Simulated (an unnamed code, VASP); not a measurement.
One calculation of Bi4Se3, two programs

```xyz
7
Lattice="2.1178 1.2227 12.9746 -2.1178 1.2227 12.9746 0.0000 -2.4454 12.9746" Properties=species:S:1:pos:R:3 pbc="T T T"
Bi    0.0000    0.0000    5.6211
Bi    0.0000    0.0000   33.3027
Bi    0.0000    0.0000   11.1656
Bi    0.0000    0.0000   27.7582
Se    0.0000    0.0000   16.2920
Se    0.0000    0.0000   22.6318
Se    0.0000    0.0000    0.0000
```

Alike in both runs: functional LDA; k mesh 7 × 7 × 7; occupations fermi-dirac, width 0.1 eV; no spin polarisation.

The unnamed code relaxed the structure, and its values are those at the end. VASP's run is a single point on that final structure, the one shown.

```csv
,VASP,unnamed code
version,VASP 6.6.1,unnamed code
potentials or method,"VASP PAW LDA potentials, release 64 (Bi_d, Se), cutoff 520 eV",PAW plane waves
valence electrons in the cell,78,108
```

```tsv
	VASP	unnamed code	unnamed code less VASP
pressure (GPa)	0.1	0.0	-0.14
rms of the force components (eV/Å)	0.012	0.001	-0.0112
```

The unnamed code warns that its potentials were made for another functional, while VASP's fit it. LDA's correlation is that of Perdew and Zunger in VASP and of Perdew and Wang (1992) in the unnamed code. VASP's potentials hold 78 valence electrons a cell and the unnamed code's 108, so a difference there can come from the potentials and not from the codes.

Spin-orbit coupling is off throughout.

How long it took:

|  | unnamed code | VASP |
| --- | --- | --- |
| wall time | 92 s | not given |
| run on | 2 threads | 1 core |
| processor | Intel Xeon Platinum 8488C (Sapphire Rapids) | AMD EPYC 9R45 (Zen 5) |
| launch command | `dft run input.yaml --threads 2 --pin off --max-ram 5632MiB --backend cpu --events-out ev --progress --plain --runs-dir out` | `mpirun -np 1 vasp_std > vasp.out` |

Each time is that of a single run on a shared host, so it is rough. The unnamed code's time covers its whole relaxation, of 7 steps. The unnamed code was a development build. These times show the scale of the cost.
